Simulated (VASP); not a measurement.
# BN (Fd-3m) in VASP: relaxation of cell and atoms with r2SCAN

Aim: the relaxation of cell and atoms of BN with r2SCAN.

Program: VASP 6.6.1. These are calculated values, not measurements. Logs are shortened: lines on timing, memory, paths and dates and some standing lists are left out, and cuts for length are marked.

## Step 1: The cell of the first run

The structure is cubic, space group Fd-3m (No. 227). Conventional cell: a = 4.828 Å, b = 4.828 Å, c = 4.828 Å, α = 90.00°, β = 90.00°, γ = 90.00°. B (site symmetry -43m) has 4 B at 2.09 Å and 10 N at 2.09 to 2.41 Å within 2.8 Å. N (site symmetry -43m) has 10 B at 2.09 to 2.41 Å and 4 N at 2.09 Å within 2.8 Å.

## Step 2: Relaxation of cell and atoms, r2SCAN

The input, POSCAR:

```
BN
1.0
    0.0000000000      2.4137582786      2.4137582786
    2.4137582786      0.0000000000      2.4137582786
    2.4137582786      2.4137582786      0.0000000000
B N
2 2
Direct
    0.0000000000      0.0000000000      0.0000000000
    0.2500000000      0.2500000000      0.2500000000
    0.5000000000      0.5000000000      0.5000000000
    0.7500000000      0.7500000000      0.7500000000
```

The input, INCAR.step1:

```
ALGO = Normal
EDIFF = 1E-5
EDIFFG = -0.005
ENCUT = 660
GGA = PE
GGA_COMPAT = F
IBRION = 2
ISIF = 3
ISMEAR = 0
LASPH = T
LCHARG = F
LREAL = F
LWAVE = T
NELM = 120
NELMIN = 4
NSW = 100
PREC = Accurate
SIGMA = 0.1
```

The input, INCAR.step2:

```
ALGO = Normal
EDIFF = 1E-7
EDIFFG = -0.01
ENCUT = 660
GGA_COMPAT = F
IBRION = 2
ISIF = 3
ISMEAR = 0
ISTART = 1
LASPH = T
LCHARG = F
LMIXTAU = T
LREAL = F
LWAVE = F
METAGGA = R2SCAN
NELM = 120
NELMIN = 4
NSW = 100
PREC = Accurate
SIGMA = 0.1
```

The input, KPOINTS:

```
k-points
0
Gamma
  16 16 16
```

Potentials or basis: VASP PAW PBE potentials, release 64 (B, N).

On the command line:

```bash
$ cat potpaw_PBE.64/B/POTCAR potpaw_PBE.64/N/POTCAR > POTCAR
$ cp INCAR.step1 INCAR
$ mpirun -np 1 vasp_std > vasp.out
$ cp INCAR.step2 INCAR
$ mpirun -np 1 vasp_std > vasp.out
```

OUTCAR:

```text
EDIFF = 1E-7
   EDIFFG = -0.01
   ENCUT = 660
   IBRION = 2
   ISIF = 3
   ISMEAR = 0
   ISTART = 1
   LASPH = T
   LREAL = F
   METAGGA = R2SCAN
   NELM = 120
   NELMIN = 4
   NSW = 100
   PREC = Accurate

 ion  position               nearest neighbor table
   1  0.000  0.000  0.000-   2 2.09   2 2.09   2 2.09   2 2.09
   2  0.250  0.250  0.250-   1 2.09   1 2.09   1 2.09   1 2.09
   3  0.500  0.500  0.500-
   4  0.750  0.750  0.750-

  LATTYP: Found a face centered cubic cell.
 ALAT       =     4.8275165572

  Lattice vectors:

 A1 = (   0.0000000000,   2.4137582786,   2.4137582786)
 A2 = (   2.4137582786,   0.0000000000,   2.4137582786)
 A3 = (   2.4137582786,   2.4137582786,   0.0000000000)

Analysis of symmetry for initial positions (statically):
=====================================================================
 Subroutine PRICEL returns:
 Original cell was already a primitive cell.

 Routine SETGRP: Setting up the symmetry group for a
 face centered cubic supercell.

 Subroutine GETGRP returns: Found 48 space group operations
 (whereof 24 operations were pure point group operations)
 out of a pool of 48 trial point group operations.

The static configuration has the point symmetry T_d .
 The point group associated with its full space group is O_h .

Analysis of symmetry for dynamics (positions and initial velocities):
=====================================================================
 Subroutine PRICEL returns:
 Original cell was already a primitive cell.

 Routine SETGRP: Setting up the symmetry group for a
 face centered cubic supercell.

 Subroutine GETGRP returns: Found 48 space group operations
 (whereof 24 operations were pure point group operations)
 out of a pool of 48 trial point group operations.

The dynamic configuration has the point symmetry T_d .
 The point group associated with its full space group is O_h .

 Subroutine INISYM returns: Found 48 space group operations
 (whereof 24 operations are pure point group operations),
 and found     1 'primitive' translations

----------------------------------------------------------------------------------------

                                     Primitive cell

  volume of cell :      28.1262

  direct lattice vectors                    reciprocal lattice vectors
     0.000000000  2.413758279  2.413758279    -0.207145846  0.207145846  0.207145846
     2.413758279  0.000000000  2.413758279     0.207145846 -0.207145846  0.207145846
     2.413758279  2.413758279  0.000000000     0.207145846  0.207145846 -0.207145846

  length of vectors
     3.413569694  3.413569694  3.413569694     0.358787129  0.358787129  0.358787129

  position of ions in fractional coordinates (direct lattice)
     0.000000000  0.000000000  0.000000000
     0.250000000  0.250000000  0.250000000
     0.500000000  0.500000000  0.500000000
     0.750000000  0.750000000  0.750000000

  ion indices of the primitive-cell ions
   primitive index   ion index
                 1           1
                 2           2
                 3           3
                 4           4

----------------------------------------------------------------------------------------

 KPOINTS: k-points

Automatic generation of k-mesh.
 Grid dimensions read from file:
 generate k-points for:   16   16   16

 Generating k-lattice:

  Cartesian coordinates                     Fractional coordinates (reciprocal lattice)
    -0.012946615  0.012946615  0.012946615     0.062500000  0.000000000  0.000000000
     0.012946615 -0.012946615  0.012946615     0.000000000  0.062500000  0.000000000
     0.012946615  0.012946615 -0.012946615     0.000000000  0.000000000  0.062500000

  Length of vectors
     0.022424196  0.022424196  0.022424196

  Shift w.r.t. Gamma in fractional coordinates (k-lattice)
     0.000000000  0.000000000  0.000000000

 Subroutine IBZKPT returns following result:
 ===========================================

 Found    145 irreducible k-points:

 Following reciprocal coordinates:
            Coordinates               Weight
  0.000000  0.000000  0.000000      1.000000
  0.062500  0.000000  0.000000      8.000000
  0.125000  0.000000  0.000000      8.000000
  0.187500  0.000000  0.000000      8.000000
  0.250000  0.000000  0.000000      8.000000
  0.312500  0.000000  0.000000      8.000000
[... 16 lines left out ...]
 -0.125000  0.062500  0.000000     24.000000
 -0.062500  0.062500  0.000000     12.000000
 [... further k-points ...]
   k-points           NKPTS =    145   k-points in BZ     NKDIM =    145   number of bands    NBANDS=     12
   number of dos      NEDOS =    301   number of ions     NIONS =      4
   total plane-waves  NPLWV =  27000
   dimension x,y,z NGX =    30 NGY =   30 NGZ =   30
   dimension x,y,z NGXF=    60 NGYF=   60 NGZF=   60
   ions per type =               2   2
   NGX,Y,Z   is equivalent  to a cutoff of  14.61, 14.61, 14.61 a.u.
   NGXF,Y,Z  is equivalent  to a cutoff of  29.22, 29.22, 29.22 a.u.
 SYSTEM =  unknown system
   PREC   = accura    normal or accurate (medium, high low for compatibility)
   ISTART =      1    job   : 0-new  1-cont  2-samecut
   ICHARG =      0    charge: 1-file 2-atom 10-const
   ISPIN  =      1    spin polarized calculation?
   LNONCOLLINEAR =      F non collinear calculations
   LSORBIT =      F    spin-orbit coupling
   LASPH  =      T    aspherical Exc in radial PAW
   ENCUT  =  660.0 eV  48.51 Ry    6.96 a.u.   7.15  7.15  7.15*2*pi/ulx,y,z
   NELM   =    120;   NELMIN=  4; NELMDL=  0     # of ELM steps
   EDIFF  = 0.1E-06   stopping-criterion for ELM
   LREAL  =      F    real-space projection
   EDIFFG = -.1E-01   stopping-criterion for IOM
   NSW    =    100    number of steps for IOM
   IBRION =      2    ionic relax: 0-MD 1-quasi-New 2-CG
   NFREE  =      1    steps in history (QN), initial steepest desc. (CG)
   ISIF   =      3    stress and relaxation
   ISYM   =      2    0-nonsym 1-usesym 2-fastsym
   POTIM  = 0.5000    time-step for ionic-motion
   TEBEG  =    0.0;   TEEND  =   0.0 temperature during run
   PSTRESS=    0.0 pullay stress
   NELECT =      16.0000    total number of electrons
   NUPDOWN=      -1.0000    fix difference up-down
   EMIN   =  10.00;   EMAX   =-10.00  energy-range for DOS
   EFERMI =   0.00;   METHOD = LEGACY
   ISMEAR =     0;   SIGMA  =   0.10  broadening in eV -4-tet -1-fermi 0-gaus
   EFERMI_NEDOS =   21; number of points for ismear=-14 and -15
   IALGO  =     38    algorithm
   IMIX   =      4    mixing-type and parameters
     AMIX     =   0.40;   BMIX     =  1.00
     AMIX_MAG =   1.60;   BMIX_MAG =  1.00
  volume/ion in A,a.u.               =       7.03        47.45
  Fermi-wavevector in a.u.,A,eV,Ry     =   1.356473  2.563362 25.034966  1.840018
  Thomas-Fermi vector in A             =   2.483473
   LORBIT       =      0    0 simple, 1 ext, 2 COOP (PROOUT), +10 PAW based schemes
   METAGGA = R2SCAN    functional components
   LHFCALC =     F    Hartree Fock is set to
   AEXX    =    0.0000 exact exchange contribution
   IVDW    =     0    specifies the selected vdW correction
   LEPSILON=     F    determine dielectric tensor
   LRPA    =     F    only Hartree local field effects (RPA)
 conjugate gradient relaxation of ions
 non-spin polarized calculation
 Gauss-broadening in eV      SIGMA  =   0.10
  energy-cutoff  :      660.00
  volume of cell :       28.13
 maximum number of plane-waves:      1106
 NGX is ok and might be reduce to    30

--------------------------------------- Ionic step        1  -------------------------------------------

 number of electron      16.0000001 magnetization

 Free energy of the ion-electron system (eV)
  ---------------------------------------------------
  ext. energy  EPLUGINS =         0.00000000
  ---------------------------------------------------
  free energy    TOTEN  =       -20.35250305 eV

  energy without entropy =      -20.34639892  energy(sigma->0) =      -20.34945098

------------------------ aborting loop because EDIFF is reached ----------------------------------------

  FORCE on cell =-STRESS in cart. coord.  units (eV):
  Direction    XX          YY          ZZ          XY          YZ          ZX
  --------------------------------------------------------------------------------------
  -------------------------------------------------------------------------------------
  Total       -0.0891255     -0.0891255     -0.0891255     -0.0000000      0.0000000      0.0000000
  in kB       -5.0769289     -5.0769289     -5.0769289     -0.0000000      0.0000000      0.0000000
  external PRESSURE =      -5.0769289 kB  Pullay stress =       0.0000000 kB

 VOLUME and BASIS-vectors are now :
 -----------------------------------------------------------------------------
  energy-cutoff  :      660.00
  volume of cell :       28.13
      direct lattice vectors                 reciprocal lattice vectors
     0.000000000  2.413758279  2.413758279    -0.207145846  0.207145846  0.207145846
     2.413758279  0.000000000  2.413758279     0.207145846 -0.207145846  0.207145846
     2.413758279  2.413758279  0.000000000     0.207145846  0.207145846 -0.207145846

 POSITION                                       TOTAL-FORCE (eV/Angst)
 -----------------------------------------------------------------------------------
      0.00000      0.00000      0.00000         0.000000      0.000000      0.000000
      1.20688      1.20688      1.20688        -0.000000     -0.000000     -0.000000
      2.41376      2.41376      2.41376        -0.000000     -0.000000     -0.000000
      3.62064      3.62064      3.62064         0.000000      0.000000      0.000000
 -----------------------------------------------------------------------------------
    total drift:                                0.000000     -0.000000     -0.000000

  FREE ENERGIE OF THE ION-ELECTRON SYSTEM (eV)
  ---------------------------------------------------
  free  energy   TOTEN  =       -20.3525030485 eV

  energy  without entropy=      -20.3463989164  energy(sigma->0) =      -20.34945098

--------------------------------------- Ionic step        2  -------------------------------------------

 number of electron      16.0000001 magnetization

 Free energy of the ion-electron system (eV)
  ---------------------------------------------------
  ext. energy  EPLUGINS =         0.00000000
  ---------------------------------------------------
  free energy    TOTEN  =       -20.35261065 eV

  energy without entropy =      -20.34652454  energy(sigma->0) =      -20.34956759

 E-fermi :   7.2893     XC(G=0): -13.6035

 val. band max:        7.2783756178   @ k =   0.3125   0.2500   0.0625
 cond. band min:       7.3022987458   @ k =   0.3125   0.1875   0.0625
 fundamental gap:      0.0239231281
 Fermi energy:         7.2892878434

 k-point     1 :       0.0000    0.0000    0.0000
  band No.  band energies     occupation
      1     -13.6792      2.00000
      2      -3.5872      2.00000
      3       2.6340      2.00000
      4       3.2429      2.00000
      5       3.2429      2.00000
      6       3.2429      2.00000
      7       4.0719      2.00000
      8       4.0719      2.00000
      9       4.0719      2.00000
     10       7.7346      0.00000
     11       7.7346      0.00000
     12       7.7346      0.00000

 k-point     2 :       0.0625    0.0000    0.0000
  band No.  band energies     occupation
      1     -13.6216      2.00000
      2      -3.7025      2.00000
      3       1.9862      2.00000
      4       3.0124      2.00000
      5       3.0124      2.00000
      6       3.0921      2.00000
      7       4.2991      2.00000
      8       4.2991      2.00000
      9       4.8938      2.00000
     10       7.7228      0.00000
     11       7.7228      0.00000
     12       7.8588      0.00000
[... 316 lines left out ...]
 k-point    24 :      -0.0625    0.0625    0.0000
  band No.  band energies     occupation
      1     -13.5258      2.00000
      2      -3.8894      2.00000
      3       1.3007      2.00000
      4       2.4121      2.00000
      5       3.1025      2.00000
      6       3.1858      2.00000
      7       4.2150      2.00000
      8       4.9470      2.00000
      9       5.4018      2.00000
     10       7.4280      0.04983
     11       7.8154      0.00000
     12       8.3198      0.00000

 [... further k-points ...]
[... 5 lines left out ...]
  --------------------------------------------------------------------------------------
  -------------------------------------------------------------------------------------
  Total        0.0231308      0.0231308      0.0231308     -0.0000000     -0.0000000      0.0000000
  in kB        1.3218753      1.3218753      1.3218753     -0.0000000     -0.0000000      0.0000000
  external PRESSURE =       1.3218753 kB  Pullay stress =       0.0000000 kB

 VOLUME and BASIS-vectors are now :
 -----------------------------------------------------------------------------
  energy-cutoff  :      660.00
  volume of cell :       28.04
      direct lattice vectors                 reciprocal lattice vectors
     0.000000000  2.411163700  2.411163700    -0.207368749  0.207368749  0.207368749
     2.411163700 -0.000000000  2.411163700     0.207368749 -0.207368749  0.207368749
     2.411163700  2.411163700 -0.000000000     0.207368749  0.207368749 -0.207368749

 POSITION                                       TOTAL-FORCE (eV/Angst)
 -----------------------------------------------------------------------------------
      2.41116     -0.00000      2.41116        -0.000000     -0.000000     -0.000000
      1.20558      1.20558      1.20558         0.000000      0.000000      0.000000
      2.41116      2.41116      2.41116         0.000000      0.000000      0.000000
      3.61675      3.61675      3.61675        -0.000000     -0.000000     -0.000000
 -----------------------------------------------------------------------------------
    total drift:                                0.000000     -0.000000     -0.000000

  FREE ENERGIE OF THE ION-ELECTRON SYSTEM (eV)
  ---------------------------------------------------
  free  energy   TOTEN  =       -20.3526106482 eV

  energy  without entropy=      -20.3465245385  energy(sigma->0) =      -20.34956759

 reached required accuracy - stopping structural energy minimisation
```

Run time: 16 min. Hardware: 1 thread of Oxide Virtual Turin-like, shared host; peak memory 0.18 GiB.

What came out:

| Quantity | Value |
| --- | --- |
| Free energy | -20.3526 eV |
| Relaxed volume | 7.01 Å³/atom |
| Relaxed cell | a = 3.410 Å, b = 3.410 Å, c = 3.410 Å, α = 60.00°, β = 60.00°, γ = 60.00° |
| Space group after relaxing (to 0.1 Å) | Fd-3m (No. 227) |
| Energy gained by relaxing | 0.0 meV/atom |
| Ionic steps | 2 |
| Pressure after relaxing | 0.1 GPa |
| Band gap on the k mesh | zero (bands 8 and 9 overlap by 4.67 eV) |

Step by step:
| step | energy change (eV) | largest force (eV/Å) | pressure (GPa) | volume (Å³) |
| --- | --- | --- | --- | --- |
| 1 | 0.0000 | 0.0000 | -0.51 | 28.13 |
| 2 | -0.0001 | 0.0000 | 0.13 | 28.04 |

Final structure:
```
B N
1.0
     0.00000    2.41116    2.41116
     2.41116    0.00000    2.41116
     2.41116    2.41116    0.00000
B N
2 2
Direct
  0.00000 0.00000 0.00000
  0.25000 0.25000 0.25000
  0.50000 0.50000 0.50000
  0.75000 0.75000 0.75000
```

Caveat: the PAW data sets were made with another functional, which shifts forces and pressure a little.

The gap in the log of VASP goes by the Fermi energy; the results here count the filled bands.